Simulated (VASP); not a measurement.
# Rh in VASP: single point with PBE

Aim: the single point of Rh with PBE.

All numbers are computed with VASP 6.6.1; they aren't measurements. Logs are shortened: lines on timing, memory, paths and dates and some standing lists are left out, and cuts for length are marked.

### 1 The cell of the first run

The cell holds a slab with vacuum, 28 atoms: a = 8.125 Å, b = 8.125 Å, c = 18.634 Å, α = 90.00°, β = 90.00°, γ = 120.00°.

### 2 Single point, PBE

Input file INCAR:

```
ALGO = Fast
DIPOL = 0.5 0.5 0.204
EDIFF = 1E-6
ENCUT = 520
GGA = PE
IDIPOL = 3
ISIF = 2
ISMEAR = 0
KPAR = 4
LASPH = True
LCHARG = False
LDIPOL = True
LREAL = Auto
LWAVE = False
NBANDS = 230
NELM = 80
PREC = Accurate
SIGMA = 0.1
```

Input file KPOINTS:

```
k-points
0
Gamma
  4 4 1
```

Input file POSCAR:

```
Rh
1.0
    8.1246103688      0.0000000000      0.0000000000
   -4.0623051844      7.0361189752      0.0000000000
    0.0000000000      0.0000000000     18.6337165875
Rh
28
Direct
    0.0000000000      0.0000000000      0.0804992387
    0.1119178088      0.2226255711      0.1963846658
    0.2172977268      0.1012621202      0.3144842590
    0.0000000000      0.3333333333      0.0804992387
    0.1113899526      0.5552767141      0.1954971933
    0.2172977268      0.4493689399      0.3144842590
    0.0000000000      0.6666666667      0.0804992387
    0.1113899526      0.8894465719      0.1954971933
    0.2224620597      0.7778976965      0.3110046295
    0.3333333333      0.0000000000      0.0804992387
    0.4440410956      0.2226255711      0.1963846658
    0.5552080930      0.1114585736      0.3122379955
    0.3333333333      0.3333333333      0.0804992387
    0.4440410956      0.5547488579      0.1963846658
    0.5654045464      0.4493689399      0.3144842590
    0.3333333333      0.6666666667      0.0804992387
    0.4451012969      0.8892173151      0.1964392797
    0.5552080930      0.7770828527      0.3122379955
    0.6666666667      0.0000000000      0.0804992387
    0.7774493515      0.2215653698      0.1964392797
    0.8895838139      0.1114585736      0.3122379955
    0.6666666667      0.3333333333      0.0804992387
    0.7772200948      0.5552767141      0.1954971933
    0.8887689702      0.4442046070      0.3110046295
    0.6666666667      0.6666666667      0.0804992387
    0.7774493515      0.8892173151      0.1964392797
    0.8887689702      0.7778976965      0.3110046295
    0.3333333333      0.3333333333      0.4156359585
```

Potentials or basis: VASP PAW PBE potentials, release 64 (Rh_pv).

Launch:

```console
$ cat potpaw_PBE.64/Rh_pv/POTCAR > POTCAR
$ mpirun -np 4 vasp_std > vasp.out
```

OUTCAR:

```text
EDIFF = 1E-6
   ENCUT = 520
   GGA = PE
   ISIF = 2
   ISMEAR = 0
   LASPH = True
   LREAL = Auto
   NELM = 80
   PREC = Accurate

 ion  position               nearest neighbor table
   1  0.000  0.000  0.080-   8 2.65   2 2.67  26 2.67   4 2.71  13 2.71  25 2.71   7 2.71  10 2.71
                            19 2.71
   2  0.112  0.223  0.196-  13 2.66  21 2.67   4 2.67   1 2.67  14 2.70  11 2.70   8 2.70   5 2.70
                            26 2.71  20 2.71   6 2.72   3 2.72
   3  0.217  0.101  0.314-  28 2.49  27 2.65   9 2.65   8 2.67  12 2.71  21 2.71  11 2.72   2 2.72
                            15 2.83   6 2.83
   4  0.000  0.333  0.080-   5 2.65   2 2.67  20 2.67  19 2.71   1 2.71  13 2.71  22 2.71  16 2.71
                             7 2.71
   5  0.111  0.555  0.195-  16 2.65   4 2.65   7 2.65   9 2.66  24 2.66   6 2.67   2 2.70  14 2.70
                            17 2.71  20 2.71   8 2.71  23 2.71
   6  0.217  0.449  0.314-  28 2.49   9 2.65  24 2.65   5 2.67  18 2.71  21 2.71   2 2.72  14 2.72
                            15 2.83   3 2.83
   7  0.000  0.667  0.080-   8 2.65   5 2.65  23 2.65  10 2.71   1 2.71  16 2.71  25 2.71  22 2.71
                             4 2.71
   8  0.111  0.889  0.195-   1 2.65  10 2.65   7 2.65  27 2.66   9 2.66   3 2.67   2 2.70  11 2.70
                            26 2.71  17 2.71   5 2.71  23 2.71
   9  0.222  0.778  0.311-  17 2.65   6 2.65   3 2.65   5 2.66   8 2.66  12 2.71  18 2.71  24 2.71
[... 22 lines left out ...]
                            23 2.71   5 2.71  11 2.71   2 2.71
  21  0.890  0.111  0.312-  26 2.66  20 2.66   2 2.67   6 2.71   3 2.71  27 2.71  24 2.71  18 2.72
                            12 2.72
  22  0.667  0.333  0.080-  23 2.65  11 2.67  20 2.67  19 2.71   4 2.71  10 2.71   7 2.71  25 2.71
                            13 2.71
  23  0.777  0.555  0.195-  25 2.65  22 2.65   7 2.65  27 2.66  24 2.66  15 2.67  11 2.70  14 2.70
                            26 2.71  20 2.71   8 2.71   5 2.71
  24  0.889  0.444  0.311-  20 2.65   6 2.65  15 2.65   5 2.66  23 2.66  21 2.71  12 2.71  27 2.71
                             9 2.71
  25  0.667  0.667  0.080-  23 2.65  14 2.67  26 2.67   1 2.71  19 2.71   7 2.71  13 2.71  22 2.71
                            16 2.71
  26  0.777  0.889  0.196-  27 2.65  19 2.66  21 2.66  18 2.66  25 2.67   1 2.67  17 2.70  20 2.70
                            23 2.71   8 2.71  14 2.71   2 2.71
  27  0.889  0.778  0.311-  26 2.65   3 2.65  15 2.65  23 2.66   8 2.66  21 2.71  18 2.71  24 2.71
                             9 2.71
  28  0.333  0.333  0.416-   3 2.49   6 2.49  15 2.49

  LATTYP: Found a hexagonal cell.
 ALAT       =     8.1246103688
 C/A-ratio  =     2.2934904865

  Lattice vectors:

 A1 = (   8.1246103688,   0.0000000000,   0.0000000000)
 A2 = (  -4.0623051844,   7.0361189752,   0.0000000000)
 A3 = (   0.0000000000,   0.0000000000,  18.6337165875)

Analysis of symmetry for initial positions (statically):
=====================================================================
 Subroutine PRICEL returns:
 Original cell was already a primitive cell.

 Routine SETGRP: Setting up the symmetry group for a
 hexagonal supercell.

 Subroutine GETGRP returns: Found  6 space group operations
 (whereof  1 operations were pure point group operations)
 out of a pool of 24 trial point group operations.

The static configuration has the point symmetry C_1 .
 The point group associated with its full space group is C_3v.

Analysis of symmetry for dynamics (positions and initial velocities):
=====================================================================
 Subroutine PRICEL returns:
 Original cell was already a primitive cell.

 Routine SETGRP: Setting up the symmetry group for a
 hexagonal supercell.

 Subroutine GETGRP returns: Found  6 space group operations
 (whereof  1 operations were pure point group operations)
 out of a pool of 24 trial point group operations.

The dynamic configuration has the point symmetry C_1 .
 The point group associated with its full space group is C_3v.

 Subroutine INISYM returns: Found  6 space group operations
 (whereof  1 operations are pure point group operations),
 and found     1 'primitive' translations

----------------------------------------------------------------------------------------

                                     Primitive cell

  volume of cell :    1065.2099

  direct lattice vectors                    reciprocal lattice vectors
     8.124610369  0.000000000  0.000000000     0.123082825  0.071061902  0.000000000
    -4.062305184  7.036118975  0.000000000     0.000000000  0.142123805  0.000000000
     0.000000000  0.000000000 18.633716588     0.000000000  0.000000000  0.053666159

  length of vectors
     8.124610369  8.124610369 18.633716588     0.142123805  0.142123805  0.053666159
[... 76 lines left out ...]

  Length of vectors
     0.035530951  0.035530951  0.053666159

  Shift w.r.t. Gamma in fractional coordinates (k-lattice)
     0.000000000  0.000000000  0.000000000

 Subroutine IBZKPT returns following result:
 ===========================================

 Found      4 irreducible k-points:

 Following reciprocal coordinates:
            Coordinates               Weight
  0.000000  0.000000  0.000000      1.000000
  0.250000 -0.000000  0.000000      6.000000
  0.500000 -0.000000  0.000000      3.000000
  0.250000  0.250000  0.000000      6.000000
   k-points           NKPTS =      4   k-points in BZ     NKDIM =      4   number of bands    NBANDS=    230
   number of dos      NEDOS =    301   number of ions     NIONS =     28
   total plane-waves  NPLWV = 504000
   dimension x,y,z NGX =    60 NGY =   60 NGZ =  140
   dimension x,y,z NGXF=   120 NGYF=  120 NGZF=  280
   ions per type =              28
   NGX,Y,Z   is equivalent  to a cutoff of  12.28, 12.28, 12.49 a.u.
   NGXF,Y,Z  is equivalent  to a cutoff of  24.55, 24.55, 24.98 a.u.
 SYSTEM =  unknown system
   PREC   = accura    normal or accurate (medium, high low for compatibility)
   ISTART =      0    job   : 0-new  1-cont  2-samecut
   ICHARG =      2    charge: 1-file 2-atom 10-const
   ISPIN  =      1    spin polarized calculation?
   LNONCOLLINEAR =      F non collinear calculations
   LSORBIT =      F    spin-orbit coupling
   LASPH  =      T    aspherical Exc in radial PAW
   ENCUT  =  520.0 eV  38.22 Ry    6.18 a.u.  15.11 15.11 34.65*2*pi/ulx,y,z
   NELM   =     80;   NELMIN=  2; NELMDL= -5     # of ELM steps
   EDIFF  = 0.1E-05   stopping-criterion for ELM
   LREAL  =      T    real-space projection
   EDIFFG = 0.1E-04   stopping-criterion for IOM
   NSW    =      0    number of steps for IOM
   IBRION =     -1    ionic relax: 0-MD 1-quasi-New 2-CG
   NFREE  =      0    steps in history (QN), initial steepest desc. (CG)
   ISIF   =      2    stress and relaxation
   ISYM   =      2    0-nonsym 1-usesym 2-fastsym
   POTIM  = 0.5000    time-step for ionic-motion
   TEBEG  =    0.0;   TEEND  =   0.0 temperature during run
   PSTRESS=    0.0 pullay stress
   NELECT =     420.0000    total number of electrons
   NUPDOWN=      -1.0000    fix difference up-down
   EMIN   =  10.00;   EMAX   =-10.00  energy-range for DOS
   EFERMI =   0.00;   METHOD = LEGACY
   ISMEAR =     0;   SIGMA  =   0.10  broadening in eV -4-tet -1-fermi 0-gaus
   EFERMI_NEDOS =   21; number of points for ismear=-14 and -15
   IALGO  =     68    algorithm
   IMIX   =      4    mixing-type and parameters
     AMIX     =   0.40;   BMIX     =  1.00
     AMIX_MAG =   1.60;   BMIX_MAG =  1.00
  volume/ion in A,a.u.               =      38.04       256.73
  Fermi-wavevector in a.u.,A,eV,Ry     =   1.200456  2.268533 19.607278  1.441094
  Thomas-Fermi vector in A             =   2.336291
   LORBIT       =      0    0 simple, 1 ext, 2 COOP (PROOUT), +10 PAW based schemes
   GGA     = PE    functional components
   LHFCALC =     F    Hartree Fock is set to
   AEXX    =    0.0000 exact exchange contribution
   IVDW    =     0    specifies the selected vdW correction
   LEPSILON=     F    determine dielectric tensor
   LRPA    =     F    only Hartree local field effects (RPA)
 non-spin polarized calculation
 RMM-DIIS sequential band-by-band and
 Gauss-broadening in eV      SIGMA  =   0.10
  energy-cutoff  :      520.00
  volume of cell :     1065.21
 maximum number of plane-waves:     28714
   NGX = 31   NGY = 31   NGZ = 69

 dipolmoment           0.000000      0.000000      0.045992 electrons x Angstroem

 number of electron     419.9999958 magnetization

 dipolmoment           0.000000      0.000000     -0.192764 electrons x Angstroem

 Free energy of the ion-electron system (eV)
  ---------------------------------------------------
  ext. energy  EPLUGINS =         0.00000000
  ---------------------------------------------------
  free energy    TOTEN  =      -187.42919120 eV

  energy without entropy =     -187.17888914  energy(sigma->0) =     -187.30404017

 E-fermi :   1.2144     XC(G=0):  -6.1555

 val. band max:        1.2140969561   @ k =   0.5000  -0.0000   0.0000
 cond. band min:       1.2239800742   @ k =   0.2500   0.2500   0.0000
 fundamental gap:      0.0098831180
 Fermi energy:         1.2144441501

 k-point     1 :       0.0000    0.0000    0.0000
  band No.  band energies     occupation
      1     -45.7604      2.00000
      2     -45.7475      2.00000
      3     -45.7280      2.00000
      4     -45.7280      2.00000
      5     -45.7198      2.00000
      6     -45.7198      2.00000
[... 889 lines left out ...]
    221       1.5597      0.00000
    222       1.6488      0.00000
 [bands above 222 left out]

------------------------ aborting loop because EDIFF is reached ----------------------------------------

 vacuum level on the upper side and lower side of the slab       (xc-potential included)        -0.451         0.193

  FORCE on cell =-STRESS in cart. coord.  units (eV):
  Direction    XX          YY          ZZ          XY          YZ          ZX
  --------------------------------------------------------------------------------------
  -------------------------------------------------------------------------------------
  Total      -16.2109900    -16.2109900     -0.1824052      0.0000000     -0.0000000      0.0000000
  in kB      -24.3828753    -24.3828753     -0.2743548      0.0000000     -0.0000000      0.0000000
  external PRESSURE =     -16.3467018 kB  Pullay stress =       0.0000000 kB

 VOLUME and BASIS-vectors are now :
 -----------------------------------------------------------------------------
  energy-cutoff  :      520.00
  volume of cell :     1065.21
      direct lattice vectors                 reciprocal lattice vectors
     8.124610369  0.000000000  0.000000000     0.123082825  0.071061902  0.000000000
    -4.062305184  7.036118975  0.000000000     0.000000000  0.142123805  0.000000000
     0.000000000  0.000000000 18.633716588     0.000000000  0.000000000  0.053666159

 POSITION                                       TOTAL-FORCE (eV/Angst)
 -----------------------------------------------------------------------------------
      0.00000      0.00000      1.50000         0.039589     -0.070817      0.077952
      0.00492      1.56642      3.65938        -0.000022     -0.000013     -0.002417
      1.35410      0.71249      5.86001        -0.000000     -0.001254     -0.001574
     -1.35410      2.34537      1.50000        -0.041535      0.069693      0.077952
     -1.35070      3.90699      3.64284         0.001253     -0.000724      0.001146
     -0.06001      3.16181      5.86001        -0.001086      0.000627     -0.001574
[... 20 lines left out ...]
      4.06084      5.47338      5.79517        -0.008727      0.005039      0.004903
      1.35410      2.34537      7.74484        -0.000000      0.000000      0.005318
 -----------------------------------------------------------------------------------
    total drift:                               -0.000002      0.000006      0.003496

  FREE ENERGIE OF THE ION-ELECTRON SYSTEM (eV)
  ---------------------------------------------------
  free  energy   TOTEN  =      -187.4291912048 eV

  energy  without entropy=     -187.1788891352  energy(sigma->0) =     -187.30404017

 vacuum level on the upper side and lower side of the slab         5.554         6.215
```

Run time: 48 min. Hardware: 4 MPI ranks of Oxide Virtual Turin-like, shared host; peak memory 1.4 GiB.

Results:

```yaml
Free_energy: -187.4292 eV
Largest_force: 0.491 eV/Å
Band_gap_on_the_k_mesh: zero (bands 210 and 211 overlap by 0.05 eV)
```

Forces in eV/Å, atoms in the order of the input:
```
Rh   0.040 -0.071  0.078
Rh   0.000  0.000 -0.002
Rh   0.000 -0.001 -0.002
Rh  -0.042  0.070  0.078
Rh   0.001 -0.001  0.001
Rh  -0.001  0.001 -0.002
Rh   0.000  0.000 -0.491
Rh   0.000  0.001  0.001
Rh   0.009  0.005  0.005
Rh  -0.040 -0.071  0.078
Rh   0.000  0.000 -0.002
Rh   0.000  0.000  0.001
Rh   0.000  0.000  0.006
Rh   0.000  0.000 -0.002
Rh   0.001  0.001 -0.002
Rh  -0.081  0.001  0.078
Rh  -0.002 -0.001 -0.001
Rh   0.000  0.000  0.001
Rh   0.000  0.000  0.004
Rh   0.000  0.003 -0.001
Rh   0.000  0.000  0.001
Rh   0.042  0.070  0.078
Rh  -0.001 -0.001  0.001
Rh   0.000 -0.010  0.005
Rh   0.081  0.001  0.078
Rh   0.002 -0.001 -0.001
Rh  -0.009  0.005  0.005
Rh   0.000  0.000  0.005
```

Levels at points of the mesh, in eV from the Fermi level:
```tsv
k point	band 209	band 210	band 211	band 212	band 213	band 214
(0.00, 0.00, 0.00)	-0.09	-0.09	-0.03	-0.03	-0.02	-0.02
(0.50, 0.00, 0.00)	-0.13	-0.13	0.00	0.16	0.17	0.24
```
